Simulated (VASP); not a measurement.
# Ge2As (R-3m) in VASP: further runs

The runs below take Ge2As through single point, relaxation of cell and atoms, with PBE.

Program: VASP 6.6.1. These are calculated values, not measurements. Logs are shortened: lines on timing, memory, paths and dates and some standing lists are left out, and cuts for length are marked.

### Step 1. The cell of the first run

It takes space group R-3m (No. 166, trigonal). The conventional cell has a = 5.340 Å, b = 5.340 Å, c = 15.625 Å, α = 90.00°, β = 90.00°, γ = 120.00°. Within 3.5 Å of Ge (site symmetry 2/m) lie 6 Ge at 2.67 to 3.03 Å and 2 As at 2.84 Å. Within 4.0 Å of Ge (site symmetry -3m) lie 6 Ge at 3.03 Å and 6 As at 3.09 Å. As (site symmetry 3m) has 6 Ge at 2.84 to 3.09 Å and 3 As at 3.11 Å within 3.7 Å.

The cell was generated, and may not be a known phase.

### Step 2. Single point, PBE

Input file INCAR:

```
SYSTEM = Ge2As
ALGO = Normal ; EDIFF = 1E-6
ENCUT = 500 ; GGA = PE
GGA_COMPAT = .FALSE. ; ISIF = 2
ISMEAR = 0 ; LASPH = .TRUE.
LCHARG = .TRUE. ; LELF = .TRUE.
LREAL = .FALSE. ; LVHAR = .TRUE.
LWAVE = .FALSE. ; NBANDS = 42
NELM = 120 ; PREC = Accurate
SIGMA = 0.2
```

Input file KPOINTS:

```
k-points
0
G
  4 4 4
  0 0 0
```

Input file POSCAR:

```
Ge2As
1.0
    2.6699744062      1.5415104421      5.2084334946
   -2.6699744062      1.5415104421      5.2084334946
    0.0000000000     -3.0830208843      5.2084334946
Ge As
4 2
Direct
    0.5000000000      0.5000000000      0.0000000000
    0.0000000000      0.5000000000      0.5000000000
    0.5000000000      0.0000000000      0.5000000000
    0.5000000000      0.5000000000      0.5000000000
    0.8195393134      0.8195393134      0.8195393134
    0.1804606866      0.1804606866      0.1804606866
```

Potentials or basis: VASP PAW PBE potentials, release 64 (Ge_d, As).

Started as:

```sh
cat potpaw_PBE.64/Ge_d/POTCAR potpaw_PBE.64/As/POTCAR > POTCAR
mpirun -np 1 vasp_std > vasp.out
```

OUTCAR:

```text
SYSTEM = Ge2As
   EDIFF = 1E-6
   ENCUT = 500
   GGA = PE
   ISIF = 2
   ISMEAR = 0
   LASPH = .TRUE.
   LREAL = .FALSE.
   NELM = 120
   PREC = Accurate

 ion  position               nearest neighbor table
   1  0.500  0.500  0.000-   2 2.67   3 2.67   3 2.67   2 2.67   5 2.84   6 2.84
   2  0.000  0.500  0.500-   1 2.67   1 2.67   3 2.67   3 2.67   5 2.84   6 2.84
   3  0.500  0.000  0.500-   1 2.67   1 2.67   2 2.67   2 2.67   5 2.84   6 2.84
   4  0.500  0.500  0.500-
   5  0.820  0.820  0.820-   1 2.84   2 2.84   3 2.84
   6  0.180  0.180  0.180-   1 2.84   2 2.84   3 2.84

  LATTYP: Found a trigonal (rhomboedric) cell.
 ALAT       =     6.0525033862
 COS(alpha) =     0.6107988542

  Lattice vectors:

 A1 = (   2.6699744062,   1.5415104421,   5.2084334946)
 A2 = (  -2.6699744062,   1.5415104421,   5.2084334946)
 A3 = (   0.0000000000,  -3.0830208843,   5.2084334946)

Analysis of symmetry for initial positions (statically):
=====================================================================
 Subroutine PRICEL returns:
 Original cell was already a primitive cell.

 Routine SETGRP: Setting up the symmetry group for a
 trigonal (rhombohedral) supercell.

 Subroutine GETGRP returns: Found 12 space group operations
 (whereof 12 operations were pure point group operations)
 out of a pool of 12 trial point group operations.

The static configuration has the point symmetry D_3d.

Analysis of symmetry for dynamics (positions and initial velocities):
=====================================================================
 Subroutine PRICEL returns:
 Original cell was already a primitive cell.

 Routine SETGRP: Setting up the symmetry group for a
 trigonal (rhombohedral) supercell.

 Subroutine GETGRP returns: Found 12 space group operations
 (whereof 12 operations were pure point group operations)
 out of a pool of 12 trial point group operations.

The dynamic configuration has the point symmetry D_3d.

 Subroutine INISYM returns: Found 12 space group operations
 (whereof 12 operations are pure point group operations),
 and found     1 'primitive' translations

----------------------------------------------------------------------------------------

                                     Primitive cell

  volume of cell :     128.6210

  direct lattice vectors                    reciprocal lattice vectors
     2.669974406  1.541510442  5.208433495     0.187267713  0.108119064  0.063998769
    -2.669974406  1.541510442  5.208433495    -0.187267713  0.108119064  0.063998769
     0.000000000 -3.083020884  5.208433495     0.000000000 -0.216238129  0.063998769

  length of vectors
     6.052503386  6.052503386  6.052503386     0.225510024  0.225510024  0.225510024

  position of ions in fractional coordinates (direct lattice)
     0.500000000  0.500000000  0.000000000
     0.000000000  0.500000000  0.500000000
     0.500000000  0.000000000  0.500000000
     0.500000000  0.500000000  0.500000000
     0.819539313  0.819539313  0.819539313
     0.180460687  0.180460687  0.180460687

  ion indices of the primitive-cell ions
   primitive index   ion index
                 1           1
                 2           2
                 3           3
                 4           4
                 5           5
                 6           6

----------------------------------------------------------------------------------------

 KPOINTS: k-points

Automatic generation of k-mesh.
 Grid dimensions read from file:
 generate k-points for:    4    4    4

 Generating k-lattice:

  Cartesian coordinates                     Fractional coordinates (reciprocal lattice)
     0.046816928  0.027029766  0.015999692     0.250000000  0.000000000  0.000000000
    -0.046816928  0.027029766  0.015999692     0.000000000  0.250000000  0.000000000
     0.000000000 -0.054059532  0.015999692     0.000000000  0.000000000  0.250000000

  Length of vectors
     0.056377506  0.056377506  0.056377506

  Shift w.r.t. Gamma in fractional coordinates (k-lattice)
     0.000000000  0.000000000  0.000000000

 Subroutine IBZKPT returns following result:
 ===========================================

 Found     13 irreducible k-points:

 Following reciprocal coordinates:
            Coordinates               Weight
  0.000000  0.000000  0.000000      1.000000
  0.250000  0.000000 -0.000000      6.000000
  0.500000  0.000000 -0.000000      3.000000
  0.250000  0.250000 -0.000000      6.000000
  0.500000  0.250000 -0.000000     12.000000
 -0.250000  0.250000  0.000000      6.000000
  0.500000  0.500000 -0.000000      3.000000
  0.250000  0.250000  0.250000      2.000000
  0.500000  0.250000  0.250000      6.000000
 -0.250000  0.250000  0.250000      6.000000
  0.500000  0.500000  0.250000      6.000000
 -0.250000  0.500000  0.250000      6.000000
  0.500000  0.500000  0.500000      1.000000
   k-points           NKPTS =     13   k-points in BZ     NKDIM =     13   number of bands    NBANDS=     42
   number of dos      NEDOS =    301   number of ions     NIONS =      6
   total plane-waves  NPLWV = 110592
   dimension x,y,z NGX =    48 NGY =   48 NGZ =   48
   dimension x,y,z NGXF=    96 NGYF=   96 NGZF=   96
   ions per type =               4   2
   NGX,Y,Z   is equivalent  to a cutoff of  13.18, 13.18, 13.18 a.u.
   NGXF,Y,Z  is equivalent  to a cutoff of  26.37, 26.37, 26.37 a.u.
 SYSTEM =  Ge2As
   PREC   = accura    normal or accurate (medium, high low for compatibility)
   ISTART =      0    job   : 0-new  1-cont  2-samecut
   ICHARG =      2    charge: 1-file 2-atom 10-const
   ISPIN  =      1    spin polarized calculation?
   LNONCOLLINEAR =      F non collinear calculations
   LSORBIT =      F    spin-orbit coupling
   LASPH  =      T    aspherical Exc in radial PAW
   ENCUT  =  500.0 eV  36.75 Ry    6.06 a.u.  11.04 11.04 11.04*2*pi/ulx,y,z
   NELM   =    120;   NELMIN=  2; NELMDL= -5     # of ELM steps
   EDIFF  = 0.1E-05   stopping-criterion for ELM
   LREAL  =      F    real-space projection
   EDIFFG = 0.1E-04   stopping-criterion for IOM
   NSW    =      0    number of steps for IOM
   IBRION =     -1    ionic relax: 0-MD 1-quasi-New 2-CG
   NFREE  =      0    steps in history (QN), initial steepest desc. (CG)
   ISIF   =      2    stress and relaxation
   ISYM   =      2    0-nonsym 1-usesym 2-fastsym
   POTIM  = 0.5000    time-step for ionic-motion
   TEBEG  =    0.0;   TEEND  =   0.0 temperature during run
   PSTRESS=    0.0 pullay stress
   NELECT =      66.0000    total number of electrons
   NUPDOWN=      -1.0000    fix difference up-down
   EMIN   =  10.00;   EMAX   =-10.00  energy-range for DOS
   EFERMI =   0.00;   METHOD = LEGACY
   ISMEAR =     0;   SIGMA  =   0.20  broadening in eV -4-tet -1-fermi 0-gaus
   EFERMI_NEDOS =   21; number of points for ismear=-14 and -15
   IALGO  =     38    algorithm
   IMIX   =      4    mixing-type and parameters
     AMIX     =   0.40;   BMIX     =  1.00
     AMIX_MAG =   1.60;   BMIX_MAG =  1.00
  volume/ion in A,a.u.               =      21.44       144.66
  Fermi-wavevector in a.u.,A,eV,Ry     =   1.310646  2.476762 23.372001  1.717794
  Thomas-Fermi vector in A             =   2.441162
   LORBIT       =      0    0 simple, 1 ext, 2 COOP (PROOUT), +10 PAW based schemes
   GGA     = PE    functional components
   LHFCALC =     F    Hartree Fock is set to
   AEXX    =    0.0000 exact exchange contribution
   IVDW    =     0    specifies the selected vdW correction
   LEPSILON=     F    determine dielectric tensor
   LRPA    =     F    only Hartree local field effects (RPA)
 non-spin polarized calculation
 Gauss-broadening in eV      SIGMA  =   0.20
  energy-cutoff  :      500.00
  volume of cell :      128.62
 maximum number of plane-waves:      3276
 NGX is ok and might be reduce to    48

 number of electron      66.0000010 magnetization

 Free energy of the ion-electron system (eV)
  ---------------------------------------------------
  ext. energy  EPLUGINS =         0.00000000
  ---------------------------------------------------
  free energy    TOTEN  =       -24.94049669 eV

  energy without entropy =      -24.86760010  energy(sigma->0) =      -24.90404840

 E-fermi :   5.2048     XC(G=0): -10.3598

 val. band max:        5.1646622753   @ k =   0.5000   0.2500  -0.0000
 cond. band min:       5.2155760716   @ k =  -0.2500   0.2500   0.0000
 fundamental gap:      0.0509137963
 Fermi energy:         5.2047620312

 k-point     1 :       0.0000    0.0000    0.0000
  band No.  band energies     occupation
      1     -19.6483      2.00000
      2     -19.6325      2.00000
      3     -19.6325      2.00000
      4     -19.6047      2.00000
      5     -19.6047      2.00000
      6     -19.5638      2.00000
[... 34 lines left out ...]
     41      10.4890      0.00000
     42      12.1633      0.00000

 k-point     2 :       0.2500    0.0000   -0.0000
  band No.  band energies     occupation
      1     -19.6453      2.00000
      2     -19.6322      2.00000
      3     -19.6306      2.00000
      4     -19.6045      2.00000
      5     -19.6042      2.00000
      6     -19.5396      2.00000
[... 34 lines left out ...]
     41      11.1751      0.00000
     42      11.3770      0.00000

 k-point     3 :       0.5000    0.0000   -0.0000
  band No.  band energies     occupation
      1     -19.6429      2.00000
      2     -19.6319      2.00000
      3     -19.6285      2.00000
      4     -19.6044      2.00000
      5     -19.6037      2.00000
      6     -19.5257      2.00000
[... 34 lines left out ...]
     41       9.3947      0.00000
     42      10.0132      0.00000

 k-point     4 :       0.2500    0.2500   -0.0000
  band No.  band energies     occupation
      1     -19.6432      2.00000
      2     -19.6312      2.00000
      3     -19.6295      2.00000
      4     -19.6043      2.00000
      5     -19.6040      2.00000
      6     -19.5399      2.00000
[... 349 lines left out ...]
     41       9.7165      0.00000
     42      10.6573      0.00000

 k-point    12 :      -0.2500    0.5000    0.2500
  band No.  band energies     occupation
      1     -19.6381      2.00000
      2     -19.6294      2.00000
      3     -19.6273      2.00000
      4     -19.6038      2.00000
      5     -19.6035      2.00000
      6     -19.4984      2.00000
[... 34 lines left out ...]
     41       9.2661      0.00000
     42      10.3358      0.00000

 k-point    13 :       0.5000    0.5000    0.5000
  band No.  band energies     occupation
      1     -19.6350      2.00000
      2     -19.6259      2.00000
      3     -19.6259      2.00000
      4     -19.6034      2.00000
      5     -19.6034      2.00000
      6     -19.5643      2.00000
[... 34 lines left out ...]
     41       9.4594      0.00000
     42       9.6366      0.00000

------------------------ aborting loop because EDIFF is reached ----------------------------------------

  FORCE on cell =-STRESS in cart. coord.  units (eV):
  Direction    XX          YY          ZZ          XY          YZ          ZX
  --------------------------------------------------------------------------------------
  -------------------------------------------------------------------------------------
  Total        0.3085271      0.3085271      0.6625155      0.0000000     -0.0000000      0.0000000
  in kB        3.8431913      3.8431913      8.2526741      0.0000000     -0.0000000      0.0000000
  external PRESSURE =       5.3130189 kB  Pullay stress =       0.0000000 kB

 VOLUME and BASIS-vectors are now :
 -----------------------------------------------------------------------------
  energy-cutoff  :      500.00
  volume of cell :      128.62
      direct lattice vectors                 reciprocal lattice vectors
     2.669974406  1.541510442  5.208433495     0.187267713  0.108119064  0.063998769
    -2.669974406  1.541510442  5.208433495    -0.187267713  0.108119064  0.063998769
     0.000000000 -3.083020884  5.208433495     0.000000000 -0.216238129  0.063998769

 POSITION                                       TOTAL-FORCE (eV/Angst)
 -----------------------------------------------------------------------------------
      0.00000      1.54151      5.20843        -0.000000      0.000000      0.000000
     -1.33499     -0.77076      5.20843         0.000000      0.000000     -0.000000
      1.33499     -0.77076      5.20843        -0.000000      0.000000      0.000000
      0.00000     -0.00000      7.81265         0.000000      0.000000     -0.000000
      0.00000     -0.00000     12.80555        -0.000000     -0.000000      0.072286
      0.00000     -0.00000      2.81975        -0.000000      0.000000     -0.072286
 -----------------------------------------------------------------------------------
    total drift:                                0.000000      0.000000     -0.000000

  FREE ENERGIE OF THE ION-ELECTRON SYSTEM (eV)
  ---------------------------------------------------
  free  energy   TOTEN  =       -24.9404966934 eV

  energy  without entropy=      -24.8676001005  energy(sigma->0) =      -24.90404840
```

It took 1.7 min on 1 thread of Intel Xeon 8481C, shared host; peak memory 0.33 GiB.

Results:

```
Free energy            : -24.9405 eV
Pressure               : 0.5 GPa
Largest force          : 0.072 eV/Å
Band gap on the k mesh : zero (bands 33 and 34 overlap by 2.83 eV)
```

Forces in eV/Å, atoms in the order of the input:
```
Ge   0.000  0.000  0.000
Ge   0.000  0.000  0.000
Ge   0.000  0.000  0.000
Ge   0.000  0.000  0.000
As   0.000  0.000  0.072
As   0.000  0.000 -0.072
```

Stress tensor (GPa, compression positive):
```
0.38 0.00 0.00
0.00 0.38 0.00
0.00 0.00 0.83
```

Levels at points of the mesh, in eV from the Fermi level:
```tsv
k point	band 30	band 31	band 32	band 33	band 34	band 35	band 36	band 37
(0.00, 0.00, 0.00)	-3.23	-2.31	-2.31	-2.08	-2.08	-0.30	2.92	4.19
(0.50, 0.00, 0.00)	-2.35	-0.52	0.03	0.75	0.98	2.21	2.26	2.67
(0.50, 0.50, 0.00)	-1.85	-1.13	-0.59	-0.22	0.78	1.18	1.48	1.72
(0.50, 0.50, 0.50)	-1.21	-1.21	-1.14	-1.14	-1.08	-0.75	0.55	2.40
```

[end of part 1 of 2]

The gap in the log of VASP goes by the Fermi energy; the results here count the filled bands.